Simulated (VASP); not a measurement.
# AlC3 (Pm-3m) in VASP: a series of runs, part 2 of 2

VASP 6.6.1. Earlier steps stand in the parts before.

## Step 4: Relaxation of cell and atoms, PBE+D4

INCAR

```
PREC = Accurate
ENCUT = 600
EDIFF = 1E-7
ISMEAR = 1
SIGMA = 0.15
LREAL = False
LASPH = True
NELM = 120
ALGO = Normal
ISIF = 3
LWAVE = False
LCHARG = False
GGA = PE
IVDW = 13
IBRION = 2
NSW = 80
EDIFFG = -0.01
GGA_COMPAT = False
NELMIN = 4
```

KPOINTS

```
regular mesh
0
Gamma
  8 8 8
```

POSCAR

```
AlC3
1.0
    3.2079290000      0.0000000000      0.0000000000
    0.0000000000      3.2079290000      0.0000000000
    0.0000000000      0.0000000000      3.2079290000
Al C
1 3
Direct
    0.0000000000      0.0000000000      0.0000000000
    0.0000000000      0.5000000000      0.5000000000
    0.5000000000      0.0000000000      0.5000000000
    0.5000000000      0.5000000000      0.0000000000
```

Potentials or basis: VASP PAW PBE potentials, release 64 (Al, C).

The run is started by

```sh
$ cat potpaw_PBE.64/Al/POTCAR potpaw_PBE.64/C/POTCAR > POTCAR
$ mpirun -np 1 vasp_std > vasp.out
```

OUTCAR:

```text
PREC = Accurate
   ENCUT = 600
   EDIFF = 1E-7
   ISMEAR = 1
   LREAL = False
   LASPH = True
   NELM = 120
   ISIF = 3
   GGA = PE
   IVDW = 13
   IBRION = 2
   NSW = 80
   EDIFFG = -0.01
   NELMIN = 4

 ion  position               nearest neighbor table
   1  0.000  0.000  0.000-   2 2.27   3 2.27   4 2.27   2 2.27   3 2.27   2 2.27   4 2.27   2 2.27
                             3 2.27   4 2.27   3 2.27   4 2.27
   2  0.000  0.500  0.500-   1 2.27   1 2.27   1 2.27   1 2.27
   3  0.500  0.000  0.500-   1 2.27   1 2.27   1 2.27   1 2.27
   4  0.500  0.500  0.000-   1 2.27   1 2.27   1 2.27   1 2.27

  LATTYP: Found a simple cubic cell.
 ALAT       =     3.2079290000

  Lattice vectors:

 A1 = (   3.2079290000,   0.0000000000,   0.0000000000)
 A2 = (   0.0000000000,   3.2079290000,   0.0000000000)
 A3 = (   0.0000000000,   0.0000000000,   3.2079290000)

Analysis of symmetry for initial positions (statically):
=====================================================================
 Subroutine PRICEL returns:
 Original cell was already a primitive cell.

 Routine SETGRP: Setting up the symmetry group for a
 simple cubic supercell.

 Subroutine GETGRP returns: Found 48 space group operations
 (whereof 48 operations were pure point group operations)
 out of a pool of 48 trial point group operations.

The static configuration has the point symmetry O_h .

Analysis of symmetry for dynamics (positions and initial velocities):
=====================================================================
 Subroutine PRICEL returns:
 Original cell was already a primitive cell.

 Routine SETGRP: Setting up the symmetry group for a
 simple cubic supercell.

 Subroutine GETGRP returns: Found 48 space group operations
 (whereof 48 operations were pure point group operations)
 out of a pool of 48 trial point group operations.

The dynamic configuration has the point symmetry O_h .

 Subroutine INISYM returns: Found 48 space group operations
 (whereof 48 operations are pure point group operations),
 and found     1 'primitive' translations

----------------------------------------------------------------------------------------

                                     Primitive cell

  volume of cell :      33.0122

  direct lattice vectors                    reciprocal lattice vectors
     3.207929000  0.000000000  0.000000000     0.311727597  0.000000000  0.000000000
     0.000000000  3.207929000  0.000000000     0.000000000  0.311727597  0.000000000
     0.000000000  0.000000000  3.207929000     0.000000000  0.000000000  0.311727597

  length of vectors
     3.207929000  3.207929000  3.207929000     0.311727597  0.311727597  0.311727597

  position of ions in fractional coordinates (direct lattice)
     0.000000000  0.000000000  0.000000000
     0.000000000  0.500000000  0.500000000
     0.500000000  0.000000000  0.500000000
     0.500000000  0.500000000  0.000000000

  ion indices of the primitive-cell ions
   primitive index   ion index
                 1           1
                 2           2
                 3           3
                 4           4

----------------------------------------------------------------------------------------

 KPOINTS: regular mesh

Automatic generation of k-mesh.
 Grid dimensions read from file:
 generate k-points for:    8    8    8

 Generating k-lattice:

  Cartesian coordinates                     Fractional coordinates (reciprocal lattice)
     0.038965950  0.000000000  0.000000000     0.125000000  0.000000000  0.000000000
     0.000000000  0.038965950  0.000000000     0.000000000  0.125000000  0.000000000
     0.000000000  0.000000000  0.038965950     0.000000000  0.000000000  0.125000000

  Length of vectors
     0.038965950  0.038965950  0.038965950

  Shift w.r.t. Gamma in fractional coordinates (k-lattice)
     0.000000000  0.000000000  0.000000000

 Subroutine IBZKPT returns following result:
 ===========================================

 Found     35 irreducible k-points:

 Following reciprocal coordinates:
            Coordinates               Weight
  0.000000  0.000000  0.000000      1.000000
  0.125000  0.000000  0.000000      6.000000
  0.250000  0.000000  0.000000      6.000000
  0.375000  0.000000  0.000000      6.000000
  0.500000  0.000000  0.000000      3.000000
  0.125000  0.125000  0.000000     12.000000
[... 16 lines left out ...]
  0.375000  0.375000  0.125000     24.000000
  0.500000  0.375000  0.125000     24.000000
 [... further k-points ...]
   k-points           NKPTS =     35   k-points in BZ     NKDIM =     35   number of bands    NBANDS=     11
   number of dos      NEDOS =    301   number of ions     NIONS =      4
   total plane-waves  NPLWV =  21952
   dimension x,y,z NGX =    28 NGY =   28 NGZ =   28
   dimension x,y,z NGXF=    56 NGYF=   56 NGZF=   56
   ions per type =               1   3
   NGX,Y,Z   is equivalent  to a cutoff of  14.51, 14.51, 14.51 a.u.
   NGXF,Y,Z  is equivalent  to a cutoff of  29.02, 29.02, 29.02 a.u.
 SYSTEM =  unknown system
   PREC   = accura    normal or accurate (medium, high low for compatibility)
   ISTART =      0    job   : 0-new  1-cont  2-samecut
   ICHARG =      2    charge: 1-file 2-atom 10-const
   ISPIN  =      1    spin polarized calculation?
   LNONCOLLINEAR =      F non collinear calculations
   LSORBIT =      F    spin-orbit coupling
   LASPH  =      T    aspherical Exc in radial PAW
   ENCUT  =  600.0 eV  44.10 Ry    6.64 a.u.   6.41  6.41  6.41*2*pi/ulx,y,z
   NELM   =    120;   NELMIN=  4; NELMDL= -5     # of ELM steps
   EDIFF  = 0.1E-06   stopping-criterion for ELM
   LREAL  =      F    real-space projection
   EDIFFG = -.1E-01   stopping-criterion for IOM
   NSW    =     80    number of steps for IOM
   IBRION =      2    ionic relax: 0-MD 1-quasi-New 2-CG
   NFREE  =      1    steps in history (QN), initial steepest desc. (CG)
   ISIF   =      3    stress and relaxation
   ISYM   =      2    0-nonsym 1-usesym 2-fastsym
   POTIM  = 0.5000    time-step for ionic-motion
   TEBEG  =    0.0;   TEEND  =   0.0 temperature during run
   PSTRESS=    0.0 pullay stress
   NELECT =      15.0000    total number of electrons
   NUPDOWN=      -1.0000    fix difference up-down
   EMIN   =  10.00;   EMAX   =-10.00  energy-range for DOS
   EFERMI =   0.00;   METHOD = LEGACY
   ISMEAR =     1;   SIGMA  =   0.15  broadening in eV -4-tet -1-fermi 0-gaus
   EFERMI_NEDOS =   21; number of points for ismear=-14 and -15
   IALGO  =     38    algorithm
   IMIX   =      4    mixing-type and parameters
     AMIX     =   0.40;   BMIX     =  1.00
     AMIX_MAG =   1.60;   BMIX_MAG =  1.00
  volume/ion in A,a.u.               =       8.25        55.69
  Fermi-wavevector in a.u.,A,eV,Ry     =   1.258579  2.378370 21.551918  1.584021
  Thomas-Fermi vector in A             =   2.392182
   LORBIT       =      0    0 simple, 1 ext, 2 COOP (PROOUT), +10 PAW based schemes
   GGA     = PE    functional components
   LHFCALC =     F    Hartree Fock is set to
   AEXX    =    0.0000 exact exchange contribution
   IVDW    =    13    specifies the selected vdW correction
   LEPSILON=     F    determine dielectric tensor
   LRPA    =     F    only Hartree local field effects (RPA)
 conjugate gradient relaxation of ions
 non-spin polarized calculation
 Methfessel and Paxton  Order N= 1 SIGMA  =   0.15
  energy-cutoff  :      600.00
  volume of cell :       33.01
 maximum number of plane-waves:      1141
 NGX is ok and might be reduce to    28

--------------------------------------- Ionic step        1  -------------------------------------------

 number of electron      15.0000000 magnetization

 Free energy of the ion-electron system (eV)
  ---------------------------------------------------
  ext. energy  EPLUGINS =         0.00000000
  ---------------------------------------------------
  free energy    TOTEN  =       -20.57756141 eV

  energy without entropy =      -20.57258487  energy(sigma->0) =      -20.57590256

------------------------ aborting loop because EDIFF is reached ----------------------------------------

  DFT-D4 for vdW energy calculation

  Edisp (eV):   -1.04090
[... 75 lines left out ...]
--------------------------------------- Ionic step        3  -------------------------------------------

 number of electron      15.0000000 magnetization

 Free energy of the ion-electron system (eV)
  ---------------------------------------------------
  ext. energy  EPLUGINS =         0.00000000
  ---------------------------------------------------
  free energy    TOTEN  =       -20.56423618 eV

  energy without entropy =      -20.55862871  energy(sigma->0) =      -20.56236702

 E-fermi :   8.8494     XC(G=0): -12.1281

 val. band max:        8.8194556782   @ k =   0.5000   0.2500   0.1250
 cond. band min:       8.8518898943   @ k =   0.3750   0.3750   0.1250
 fundamental gap:      0.0324342161
 Fermi energy:         8.8493565164

 k-point     1 :       0.0000    0.0000    0.0000
  band No.  band energies     occupation
      1      -8.3010      2.00000
      2       2.2100      2.00000
      3       2.2100      2.00000
      4       3.0802      2.00000
      5       3.0802      2.00000
      6       3.0802      2.00000
      7      10.1962     -0.00000
      8      10.1962     -0.00000
      9      10.1962     -0.00000
     10      10.6865     -0.00000
     11      13.0604      0.00000
[... 309 lines left out ...]
 k-point    24 :       0.5000    0.3750    0.1250
  band No.  band energies     occupation
      1      -3.9779      2.00000
      2      -3.1781      2.00000
      3      -1.2370      2.00000
      4       0.9539      2.00000
      5       4.7308      2.00000
      6       5.6011      2.00000
      7       7.1785      2.00000
      8       9.3495     -0.00003
      9      10.1930     -0.00000
     10      11.3608     -0.00000
     11      12.7302      0.00000

 [... further k-points ...]

------------------------ aborting loop because EDIFF is reached ----------------------------------------

  DFT-D4 for vdW energy calculation

  Edisp (eV):   -1.10241
[... 27 lines left out ...]
  FREE ENERGIE OF THE ION-ELECTRON SYSTEM (eV)
  ---------------------------------------------------
  free  energy   TOTEN  =       -21.6666452066 eV

  energy  without entropy=      -21.6610377299  energy(sigma->0) =      -21.66477605

 reached required accuracy - stopping structural energy minimisation
```

OSZICAR:

```text
N       E                     dE             d eps       ncg     rms          rms(c)
DAV:   1     0.371554204415E+02    0.37155E+02   -0.74555E+03   770   0.131E+03
DAV:   2    -0.179025505567E+02   -0.55058E+02   -0.50639E+02  1022   0.192E+02
DAV:   3    -0.208240052784E+02   -0.29215E+01   -0.27157E+01   958   0.407E+01
DAV:   4    -0.209196739897E+02   -0.95669E-01   -0.93751E-01  1155   0.603E+00
[... 23 lines left out ...]
DAV:   3    -0.205647701711E+02    0.31607E-02   -0.55456E-03   858   0.536E-01    0.134E-01
DAV:   4    -0.205642467606E+02    0.52341E-03   -0.50810E-04   815   0.178E-01    0.348E-02
DAV:   5    -0.205642367205E+02    0.10040E-04   -0.29631E-05   945   0.444E-02    0.222E-02
DAV:   6    -0.205642360893E+02    0.63128E-06   -0.24528E-06   897   0.121E-02    0.734E-03
DAV:   7    -0.205642361832E+02   -0.93975E-07   -0.92846E-08   573   0.264E-03
   3 F= -.21666645E+02 E0= -.21664776E+02  d E =-.481868E-01
```

CONTCAR:

```text
AlC3
   1.00000000000000
     3.2401948162818757    0.0000000000000000   -0.0000000000000000
     0.0000000000000000    3.2401948162818757   -0.0000000000000000
     0.0000000000000000    0.0000000000000000    3.2401948162818757
  Al              C
     1     3
Direct
     0.0000000000000000    0.0000000000000000    0.0000000000000000
     0.0000000000000000    0.5000000000000000    0.5000000000000000
     0.5000000000000000    0.0000000000000000    0.5000000000000000
     0.5000000000000000    0.5000000000000000    0.0000000000000000

  0.00000000E+00  0.00000000E+00  0.00000000E+00
  0.00000000E+00  0.00000000E+00  0.00000000E+00
  0.00000000E+00  0.00000000E+00  0.00000000E+00
  0.00000000E+00  0.00000000E+00  0.00000000E+00
```

Wall time 31 s (1 thread of Intel Xeon 8481C, shared host); peak memory 0.16 GiB.

Results:

```
Free energy                           : -21.6666 eV
Relaxed volume                        : 8.50 Å³/atom
Relaxed cell                          : a = 3.240 Å, b = 3.240 Å, c = 3.240 Å, α = 90.00°, β = 90.00°, γ = 90.00°
Space group after relaxing (to 0.1 Å) : Pm-3m (No. 221)
Energy gained by relaxing             : 12.0 meV/atom
Ionic steps                           : 3
Pressure after relaxing               : -0.2 GPa
Band gap on the k mesh                : zero (an odd number of electrons rules out a gap without spin polarisation)
Dispersion energy per atom            : -0.276 eV
```

The path:
```csv
step,energy change (eV),largest force (eV/Å),pressure (GPa),volume (Å³)
1,0.0000,0.0000,9.79,33.01
2,0.0352,0.0000,-14.16,35.48
3,-0.0482,0.0000,-0.16,34.02
```

Final structure:
```xyz
4
Lattice="3.2402 0.0000 0.0000 0.0000 3.2402 0.0000 0.0000 0.0000 3.2402" Properties=species:S:1:pos:R:3 pbc="T T T"
Al    0.0000    0.0000    0.0000
C     0.0000    1.6201    1.6201
C     1.6201    0.0000    1.6201
C     1.6201    1.6201    0.0000
```

Levels at points of the mesh, in eV from the Fermi level:
| k point | band 4 | band 5 | band 6 | band 7 | band 8 | band 9 | band 10 | band 11 |
| --- | --- | --- | --- | --- | --- | --- | --- | --- |
| (0.00, 0.00, 0.00) | -5.77 | -5.77 | -5.77 | 1.35 | 1.35 | 1.35 | 1.84 | 4.21 |
| (0.50, 0.00, 0.00) | -3.70 | -3.70 | -2.10 | -2.10 | -1.73 | -0.71 | 0.64 | 3.74 |
| (0.50, 0.50, 0.00) | -8.86 | -1.33 | -1.33 | -0.99 | -0.45 | -0.26 | -0.26 | 4.68 |
| (0.50, 0.50, 0.50) | -7.66 | -7.56 | -7.56 | -7.56 | -1.21 | 4.98 | 4.98 | 4.98 |

Caveat: an odd number of electrons without spin polarisation forces a metal; a magnetic or distorted state may lie lower.

## Step 5: Summary

| task | level | cell | gap on the mesh (eV) | pressure (GPa) | relaxed volume (Å³/atom) |
| --- | --- | --- | --- | --- | --- |
| relaxation of cell and atoms | revPBE+D3(BJ) | relaxed from a = 3.208 Å, 4 atoms | none | 0.0 | 7.94 |
| single point | revPBE+D3(BJ) | a = 3.170 Å, 4 atoms | none | -0.5 | - |
| relaxation of cell and atoms | PBE+D4 | relaxed from a = 3.208 Å, 4 atoms | none | -0.2 | 8.50 |

Alike in all rows: potentials or basis VASP PAW PBE potentials, release 64 (Al, C); no spin polarisation; k mesh 8 × 8 × 8; cutoff (eV) 600; smearing methfessel-paxton 0.15 eV.

Caveats: an odd number of electrons without spin polarisation forces a metal; a magnetic or distorted state may lie lower; the PAW data sets were made with another functional, which shifts forces and pressure a little (at least some runs).

Total energies depend on the potentials used, so only differences within one code and one set of settings carry meaning.

The gap in the log of VASP goes by the Fermi energy; the results here count the filled bands.